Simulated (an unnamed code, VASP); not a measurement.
## CaO: VASP beside the unnamed code

```xyz
4
Lattice="3.9810 0.0000 0.0000 -1.9905 3.4477 0.0000 0.0000 0.0000 4.7701" Properties=species:S:1:pos:R:3 pbc="T T T"
Ca    0.0000    2.2984    1.1925
Ca    1.9905    1.1492    3.5776
O     1.9905    1.1492    1.1925
O     0.0000    2.2984    3.5776
```

Alike in both runs: task single point; functional PBE; k mesh 12 × 12 × 6; occupations fermi-dirac, width 0.02 eV; no spin polarisation.

```csv
,VASP,unnamed code
version,VASP 6.6.1,unnamed code
potentials or method,"VASP PAW PBE potentials, release 64 (Ca_sv, O)","plane waves, PAW"
plane-wave cutoff (eV),520,420
valence electrons in the cell,32,32
```

```tsv
	VASP	unnamed code	unnamed code less VASP
gap on the k mesh at the Fermi level (eV)	3.19	3.21	+0.015
pressure (GPa)	2.3	1.8	-0.51
traceless stress, the component that is largest in VASP (GPa)	0.34	0.32	-0.022
```

Cost of the runs:

- unnamed code: 14 s of wall time on 2 threads of an Intel Xeon at 2.5 GHz (Skylake/Cascade Lake), started by `dft run input.yaml --threads 2 --pin off --max-ram 2211MiB --backend cpu --events-out ev --progress --plain --runs-dir out`.

Each time is that of a single run on a host shared with other jobs, which can slow it. A time includes anything else that the run computed. The unnamed code was a development build. These times show the scale of the cost.
